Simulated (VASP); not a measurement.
# InP (F-43m) in VASP: notebook

The runs below take InP through single point, with LDA.

Program: VASP 6.6.1. These are calculated values, not measurements. Logs are shortened: lines on timing, memory, paths and dates and some standing lists are left out, and cuts for length are marked.

### 1 The cell of the first run

It takes space group F-43m (No. 216, cubic). The conventional cell has a = 5.827 Å, b = 5.827 Å, c = 5.827 Å, α = 90.00°, β = 90.00°, γ = 90.00°. Within 3.3 Å of In (site symmetry -43m) lie 4 P at 2.52 Å. P (site symmetry -43m) has 4 In at 2.52 Å within 3.3 Å.

### 2 Single point, LDA

INCAR reads:

```
PREC = Accurate
ENCUT = 500
EDIFF = 1E-6
ISMEAR = 0
SIGMA = 0.02
LREAL = F
LASPH = T
NELM = 120
ALGO = Normal
ISIF = 2
LWAVE = F
LCHARG = T
LELF = T
LVHAR = T
NBANDS = 16
GGA_COMPAT = F
```

KPOINTS reads:

```
Automatic mesh
0
Gamma
  10 10 10
```

POSCAR reads:

```
InP
1.0
    0.0000000000      2.9134982482      2.9134982482
    2.9134982482      0.0000000000      2.9134982482
    2.9134982482      2.9134982482      0.0000000000
In P
1 1
Direct
    0.0000000000      0.0000000000      0.0000000000
    0.2500000000      0.2500000000      0.2500000000
```

Potentials or basis: VASP PAW LDA potentials, release 64 (In_d, P).

On the command line:

```sh
$ cat potpaw_LDA.64/In_d/POTCAR potpaw_LDA.64/P/POTCAR > POTCAR
$ mpirun -np 1 vasp_std > vasp.out
```

OUTCAR:

```text
PREC = Accurate
   ENCUT = 500
   EDIFF = 1E-6
   ISMEAR = 0
   LREAL = F
   LASPH = T
   NELM = 120
   ISIF = 2

 ion  position               nearest neighbor table
   1  0.000  0.000  0.000-   2 2.52   2 2.52   2 2.52   2 2.52
   2  0.250  0.250  0.250-   1 2.52   1 2.52   1 2.52   1 2.52

  LATTYP: Found a face centered cubic cell.
 ALAT       =     5.8269964964

  Lattice vectors:

 A1 = (   0.0000000000,   2.9134982482,   2.9134982482)
 A2 = (   2.9134982482,   0.0000000000,   2.9134982482)
 A3 = (   2.9134982482,   2.9134982482,   0.0000000000)

Analysis of symmetry for initial positions (statically):
=====================================================================
 Subroutine PRICEL returns:
 Original cell was already a primitive cell.

 Routine SETGRP: Setting up the symmetry group for a
 face centered cubic supercell.

 Subroutine GETGRP returns: Found 24 space group operations
 (whereof 24 operations were pure point group operations)
 out of a pool of 48 trial point group operations.

The static configuration has the point symmetry T_d .

Analysis of symmetry for dynamics (positions and initial velocities):
=====================================================================
 Subroutine PRICEL returns:
 Original cell was already a primitive cell.

 Routine SETGRP: Setting up the symmetry group for a
 face centered cubic supercell.

 Subroutine GETGRP returns: Found 24 space group operations
 (whereof 24 operations were pure point group operations)
 out of a pool of 48 trial point group operations.

The dynamic configuration has the point symmetry T_d .

 Subroutine INISYM returns: Found 24 space group operations
 (whereof 24 operations are pure point group operations),
 and found     1 'primitive' translations

----------------------------------------------------------------------------------------

                                     Primitive cell

  volume of cell :      49.4623

  direct lattice vectors                    reciprocal lattice vectors
     0.000000000  2.913498248  2.913498248    -0.171614999  0.171614999  0.171614999
     2.913498248  0.000000000  2.913498248     0.171614999 -0.171614999  0.171614999
     2.913498248  2.913498248  0.000000000     0.171614999  0.171614999 -0.171614999

  length of vectors
     4.120308737  4.120308737  4.120308737     0.297245898  0.297245898  0.297245898

  position of ions in fractional coordinates (direct lattice)
     0.000000000  0.000000000  0.000000000
     0.250000000  0.250000000  0.250000000

  ion indices of the primitive-cell ions
   primitive index   ion index
                 1           1
                 2           2

----------------------------------------------------------------------------------------

 KPOINTS: Automatic mesh

Automatic generation of k-mesh.
 Grid dimensions read from file:
 generate k-points for:   10   10   10

 Generating k-lattice:

  Cartesian coordinates                     Fractional coordinates (reciprocal lattice)
    -0.017161500  0.017161500  0.017161500     0.100000000  0.000000000  0.000000000
     0.017161500 -0.017161500  0.017161500     0.000000000  0.100000000  0.000000000
     0.017161500  0.017161500 -0.017161500     0.000000000  0.000000000  0.100000000

  Length of vectors
     0.029724590  0.029724590  0.029724590

  Shift w.r.t. Gamma in fractional coordinates (k-lattice)
     0.000000000  0.000000000  0.000000000

 Subroutine IBZKPT returns following result:
 ===========================================

 Found     47 irreducible k-points:

 Following reciprocal coordinates:
            Coordinates               Weight
  0.000000  0.000000  0.000000      1.000000
  0.100000  0.000000  0.000000      8.000000
  0.200000  0.000000  0.000000      8.000000
  0.300000  0.000000  0.000000      8.000000
  0.400000  0.000000  0.000000      8.000000
  0.500000  0.000000  0.000000      4.000000
[... 16 lines left out ...]
  0.300000  0.300000  0.000000      6.000000
  0.400000  0.300000  0.000000     24.000000
 [... further k-points ...]
   k-points           NKPTS =     47   k-points in BZ     NKDIM =     47   number of bands    NBANDS=     16
   number of dos      NEDOS =    301   number of ions     NIONS =      2
   total plane-waves  NPLWV =  27000
   dimension x,y,z NGX =    30 NGY =   30 NGZ =   30
   dimension x,y,z NGXF=    60 NGYF=   60 NGZF=   60
   ions per type =               1   1
   NGX,Y,Z   is equivalent  to a cutoff of  12.10, 12.10, 12.10 a.u.
   NGXF,Y,Z  is equivalent  to a cutoff of  24.21, 24.21, 24.21 a.u.
 SYSTEM =  unknown system
   PREC   = accura    normal or accurate (medium, high low for compatibility)
   ISTART =      0    job   : 0-new  1-cont  2-samecut
   ICHARG =      2    charge: 1-file 2-atom 10-const
   ISPIN  =      1    spin polarized calculation?
   LNONCOLLINEAR =      F non collinear calculations
   LSORBIT =      F    spin-orbit coupling
   LASPH  =      T    aspherical Exc in radial PAW
   ENCUT  =  500.0 eV  36.75 Ry    6.06 a.u.   7.51  7.51  7.51*2*pi/ulx,y,z
   NELM   =    120;   NELMIN=  2; NELMDL= -5     # of ELM steps
   EDIFF  = 0.1E-05   stopping-criterion for ELM
   LREAL  =      F    real-space projection
[... 7 lines left out ...]
   TEBEG  =    0.0;   TEEND  =   0.0 temperature during run
   PSTRESS=    0.0 pullay stress
   NELECT =      18.0000    total number of electrons
   NUPDOWN=      -1.0000    fix difference up-down
   EMIN   =  10.00;   EMAX   =-10.00  energy-range for DOS
   EFERMI =   0.00;   METHOD = LEGACY
   ISMEAR =     0;   SIGMA  =   0.02  broadening in eV -4-tet -1-fermi 0-gaus
   EFERMI_NEDOS =   21; number of points for ismear=-14 and -15
   IALGO  =     38    algorithm
   IMIX   =      4    mixing-type and parameters
     AMIX     =   0.40;   BMIX     =  1.00
     AMIX_MAG =   1.60;   BMIX_MAG =  1.00
  volume/ion in A,a.u.               =      24.73       166.89
  Fermi-wavevector in a.u.,A,eV,Ry     =   1.168802  2.208715 18.586890  1.366098
  Thomas-Fermi vector in A             =   2.305284
   LORBIT       =      0    0 simple, 1 ext, 2 COOP (PROOUT), +10 PAW based schemes
   GGA     = CA    functional components
   LHFCALC =     F    Hartree Fock is set to
   AEXX    =    0.0000 exact exchange contribution
   IVDW    =     0    specifies the selected vdW correction
   LEPSILON=     F    determine dielectric tensor
   LRPA    =     F    only Hartree local field effects (RPA)
 non-spin polarized calculation
 Gauss-broadening in eV      SIGMA  =   0.02
  energy-cutoff  :      500.00
  volume of cell :       49.46
 maximum number of plane-waves:      1279
   NGX = 15   NGY = 15   NGZ = 15

 number of electron      18.0000011 magnetization

 Free energy of the ion-electron system (eV)
  ---------------------------------------------------
  ext. energy  EPLUGINS =         0.00000000
  ---------------------------------------------------
  free energy    TOTEN  =        -9.67415668 eV

  energy without entropy =       -9.67415668  energy(sigma->0) =       -9.67415668

 E-fermi :   5.3043     XC(G=0):  -9.6864

 val. band max:        5.2027890102   @ k =   0.0000   0.0000   0.0000
 cond. band min:       5.8084151266   @ k =   0.0000   0.0000   0.0000
 fundamental gap:      0.6056261164
 Fermi energy:         5.3043185086

 k-point     1 :       0.0000    0.0000    0.0000
  band No.  band energies     occupation
      1      -9.0210      2.00000
      2      -9.0210      2.00000
      3      -9.0210      2.00000
      4      -8.8570      2.00000
      5      -8.8570      2.00000
      6      -6.4640      2.00000
[... 8 lines left out ...]
     15      14.6821      0.00000
     16      14.6821      0.00000

 k-point     2 :       0.1000    0.0000    0.0000
  band No.  band energies     occupation
      1      -9.0345      2.00000
      2      -9.0157      2.00000
      3      -9.0157      2.00000
      4      -8.8571      2.00000
      5      -8.8571      2.00000
      6      -6.3450      2.00000
[... 8 lines left out ...]
     15      14.1452      0.00000
     16      14.1546      0.00000

 k-point     3 :       0.2000    0.0000    0.0000
  band No.  band energies     occupation
      1      -9.0682      2.00000
      2      -9.0030      2.00000
      3      -9.0030      2.00000
      4      -8.8560      2.00000
      5      -8.8560      2.00000
      6      -6.0023      2.00000
[... 8 lines left out ...]
     15      13.7036      0.00000
     16      14.3831      0.00000

 k-point     4 :       0.3000    0.0000    0.0000
  band No.  band energies     occupation
      1      -9.1074      2.00000
      2      -8.9898      2.00000
      3      -8.9898      2.00000
      4      -8.8518      2.00000
      5      -8.8518      2.00000
      6      -5.4867      2.00000
[... 8 lines left out ...]
     15      13.9961      0.00000
     16      13.9961      0.00000

 k-point     5 :       0.4000    0.0000    0.0000
  band No.  band energies     occupation
      1      -9.1375      2.00000
      2      -8.9817      2.00000
      3      -8.9817      2.00000
      4      -8.8457      2.00000
      5      -8.8457      2.00000
      6      -4.9301      2.00000
[... 8 lines left out ...]
     15      14.9788      0.00000
     16      14.9788      0.00000

 k-point     6 :       0.5000    0.0000    0.0000
  band No.  band energies     occupation
      1      -9.1487      2.00000
      2      -8.9793      2.00000
      3      -8.9793      2.00000
      4      -8.8426      2.00000
      5      -8.8426      2.00000
      6      -4.6520      2.00000
[... 8 lines left out ...]
     15      15.8468      0.00000
     16      15.8468      0.00000
[... 267 lines left out ...]
 k-point    21 :      -0.3000    0.2000    0.0000
  band No.  band energies     occupation
      1      -9.1424      2.00000
      2      -8.9731      2.00000
      3      -8.9651      2.00000
      4      -8.8570      2.00000
      5      -8.8511      2.00000
      6      -4.7855      2.00000
[... 8 lines left out ...]
     15      15.3840      0.00000
     16      16.5891      0.00000

 k-point    22 :      -0.2000    0.2000    0.0000
  band No.  band energies     occupation
      1      -9.1179      2.00000
      2      -8.9809      2.00000
      3      -8.9796      2.00000
      4      -8.8625      2.00000
      5      -8.8484      2.00000
      6      -5.3129      2.00000
[... 8 lines left out ...]
     15      15.4120      0.00000
     16      16.4462      0.00000

 k-point    23 :       0.3000    0.3000    0.0000
  band No.  band energies     occupation
      1      -9.1589      2.00000
      2      -8.9486      2.00000
      3      -8.9486      2.00000
      4      -8.8922      2.00000
      5      -8.8322      2.00000
      6      -5.1635      2.00000
[... 8 lines left out ...]
     15      15.4173      0.00000
     16      18.0395      0.00000

 k-point    24 :       0.4000    0.3000    0.0000
  band No.  band energies     occupation
      1      -9.1794      2.00000
      2      -8.9389      2.00000
      3      -8.9351      2.00000
      4      -8.8962      2.00000
      5      -8.8283      2.00000
      6      -4.7221      2.00000
[... 8 lines left out ...]
     15      15.8383      0.00000
     16      17.9069      0.00000

 [... further k-points ...]

------------------------ aborting loop because EDIFF is reached ----------------------------------------

  FORCE on cell =-STRESS in cart. coord.  units (eV):
  Direction    XX          YY          ZZ          XY          YZ          ZX
  --------------------------------------------------------------------------------------
  -------------------------------------------------------------------------------------
  Total        0.0042252      0.0042252      0.0042252      0.0000000      0.0000000      0.0000000
  in kB        0.1368612      0.1368612      0.1368612      0.0000000      0.0000000      0.0000000
  external PRESSURE =       0.1368612 kB  Pullay stress =       0.0000000 kB

 VOLUME and BASIS-vectors are now :
 -----------------------------------------------------------------------------
  energy-cutoff  :      500.00
  volume of cell :       49.46
      direct lattice vectors                 reciprocal lattice vectors
     0.000000000  2.913498248  2.913498248    -0.171614999  0.171614999  0.171614999
     2.913498248  0.000000000  2.913498248     0.171614999 -0.171614999  0.171614999
     2.913498248  2.913498248  0.000000000     0.171614999  0.171614999 -0.171614999

 POSITION                                       TOTAL-FORCE (eV/Angst)
 -----------------------------------------------------------------------------------
      0.00000      0.00000      0.00000         0.000000      0.000000     -0.000000
      1.45675      1.45675      1.45675        -0.000000     -0.000000      0.000000
 -----------------------------------------------------------------------------------
    total drift:                               -0.000000     -0.000000     -0.000000

  FREE ENERGIE OF THE ION-ELECTRON SYSTEM (eV)
  ---------------------------------------------------
  free  energy   TOTEN  =        -9.6741566798 eV

  energy  without entropy=       -9.6741566798  energy(sigma->0) =       -9.67415668
```

Wall time 32 s (1 thread of Intel Xeon 8481C, shared host); peak memory 0.17 GiB.

Results:

* Free energy: -9.6742 eV
* Pressure: 0.0 GPa
* Band gap on the k mesh: 0.61 eV

Caveat: semilocal functionals underestimate gaps, and a narrow one can read as zero; spin-orbit coupling is left out, which moves the levels of the heavy elements.

[end of part 1 of 2]
